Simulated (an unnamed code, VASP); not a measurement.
# Hg: VASP beside the unnamed code

Contents of INCAR:

```
ALGO = Normal
EDIFF = 1E-7
EDIFFG = -0.05
ENCUT = 600
GGA = CA
IBRION = 2
ISIF = 3
ISMEAR = 1
LASPH = True
LCHARG = False
LREAL = False
LWAVE = False
NELM = 100
NSW = 80
PREC = Accurate
SIGMA = 0.1
```

File KPOINTS:

```
k-points
0
Gamma
  7 7 9
```

POSCAR

```
Hg
1.0
    5.4666960000      0.0000000000      0.0000000000
   -2.7333480000      4.7342980000      0.0000000000
    0.0000000000      0.0000000000      3.1852180000
Hg
3
Direct
    0.3333333333      0.6666666667      0.5000000000
    0.6666666667      0.3333333333      0.5000000000
    0.0000000000      0.0000000000      0.0000000000
```

Input for the unnamed code:

```yaml
crystal:
  lattice:
    - [5.466696, 0.0, 0.0]
    - [-2.733348, 4.734298, 0.0]
    - [0.0, 0.0, 3.185218]
  atoms:
    - { symbol: Hg, position: [0.3333333333333333, 0.6666666666666666, 0.5] }
    - { symbol: Hg, position: [0.6666666666666666, 0.3333333333333333, 0.5] }
    - { symbol: Hg, position: [0.0, 0.0, 0.0] }
basis:
  ecutwfc: 500.0
kpoints:
  mp_grid:
    grid: [7, 7, 9]
    shift: [0.0, 0.0, 0.0]
hamiltonian:
  xc: lda
  dispersion: none
scf:
  convergence:
    dr2_threshold: 1.0e-09
  occupations:
    method: cold
    width: 0.1
relax:
  f_tol: 0.05
  cell: {}
```

Alike in both runs: task relaxation of cell and atoms; functional LDA; k mesh 7 × 7 × 9; no spin polarisation.

|  | VASP | unnamed code |
| --- | --- | --- |
| version | VASP 6.6.1 | unnamed code |
| potentials or method | VASP PAW LDA potentials, release 64 (Hg), cutoff 600 eV | plane waves, PAW |
| occupations | methfessel-paxton of order 1, width 0.1 eV | cold, width 0.1 eV |
| valence electrons in the cell | 36 | 60 |

```tsv
	VASP	unnamed code	unnamed code less VASP
relaxed volume (Å³/atom)	23.14	22.76	-0.379
relaxed length of the cell vector where the two differ most in proportion (Å)	2.998	2.981	-0.0168
```

LDA's correlation is that of Perdew and Zunger in VASP and of Perdew and Wang (1992) in the unnamed code. VASP's potentials hold 36 valence electrons a cell and the unnamed code's 60, so a difference there can come from the potentials and not from the codes. The unnamed code's warnings: stress scf threshold loose.

Spin-orbit coupling is off throughout. Noted on VASP's run: the volume moved by over 15 %.
